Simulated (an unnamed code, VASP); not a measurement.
## Sn in VASP and in the unnamed code

POSCAR

```
Sn
1.0
   -1.7265390000      1.7755470000      2.3383420000
    1.7265390000     -1.7755470000      2.3383420000
    1.7265390000      1.7755470000     -2.3383420000
Sn
1
Direct
    0.0000000000      0.0000000000      0.0000000000
```

File INCAR.step1:

```
  PREC = Accurate
  ENCUT = 600
  ISMEAR = -1
  SIGMA = 0.05
  LREAL = F
  LASPH = T
  NELM = 80
  GGA = PE
  ALGO = Normal
  EDIFF = 1E-4
  LWAVE = T
  LCHARG = F
```

File INCAR.step2:

```
  PREC = Accurate
  ENCUT = 600
  EDIFF = 1E-7
  ISMEAR = -1
  SIGMA = 0.05
  LREAL = F
  LASPH = T
  NELM = 80
  ALGO = Normal
  ISIF = 3
  LWAVE = F
  LCHARG = F
  METAGGA = R2SCAN
  LMIXTAU = T
  IVDW = 13
  VDW_S6 = 1.0
  VDW_S8 = 0.6018749
  VDW_A1 = 0.51559235
  VDW_A2 = 5.77342911
  IBRION = 2
  NSW = 60
  EDIFFG = -0.01
  ISTART = 1
```

Contents of KPOINTS:

```
regular mesh
0
Gamma
  11 11 11
```

input.yaml

```yaml
crystal:
  lattice:
    - [-1.726539, 1.775547, 2.338342]
    - [1.726539, -1.775547, 2.338342]
    - [1.726539, 1.775547, -2.338342]
  atoms:
    - { symbol: Sn, position: [0.0, 0.0, 0.0] }
hamiltonian:
  xc: r2scan
  pseudopotentials: { kind: paw }
  dispersion: d4
kpoints:
  mp_grid: { grid: [11, 11, 11] }
scf:
  occupations: { method: fermi_dirac, width: 0.05 }
output:
  forces: true
  stress: true
  eigenvalues: true
relax:
  f_tol: 0.01
  max_steps: 40
  cell: { stress_tol: 0.05 }
```

Alike in both runs: task relaxation of cell and atoms; functional r2SCAN; dispersion D4; k mesh 11 × 11 × 11; occupations fermi-dirac, width 0.05 eV; no spin polarisation.

```csv
,VASP,unnamed code
version,VASP 6.6.1,unnamed code
potentials or method,"VASP PAW PBE potentials, release 64 (Sn_d)",unnamed-code PAW
plane-wave cutoff (eV),600,500
valence electrons in the cell,14,14
```

VASP gave:

```
gap on the k mesh at the Fermi level, each at its own relaxed structure (eV)  : none
relaxed volume (Å³/atom)                                                      : 26.98
relaxed length of the cell vector where the two differ most in proportion (Å) : 3.349
```

**Question.** Estimate the unnamed code's values.

**Answer.** gap on the k mesh at the Fermi level, each at its own relaxed structure (eV): none; relaxed volume (Å³/atom): 26.94; relaxed length of the cell vector where the two differ most in proportion (Å): 3.350.

VASP's potentials were made for PBE, not for r2SCAN. A gap of «none» marks a metal or a gap that the smearing closes.

Noted on the unnamed code's run: the plane-wave basis is chosen anew once the cell has moved, so the energies of steps on either side of that aren't comparable.

Time and hardware:

|  | VASP | unnamed code |
| --- | --- | --- |
| wall time | not given | 32 s |
| run on | 1 core | 2 threads |
| processor | AMD EPYC 9R45 (Zen 5) | Arm Neoverse V2 |
| launch command | `mpirun -np 1 vasp_std > vasp.out` | `dft run input.yaml --threads 2 --pin off --max-ram 5632MiB --backend cpu --events-out ev --progress --plain --runs-dir out` |

Each run was timed once on a host shared with other jobs, which can slow it. The unnamed code's time covers its whole relaxation, of 7 steps. The unnamed code was a development build.
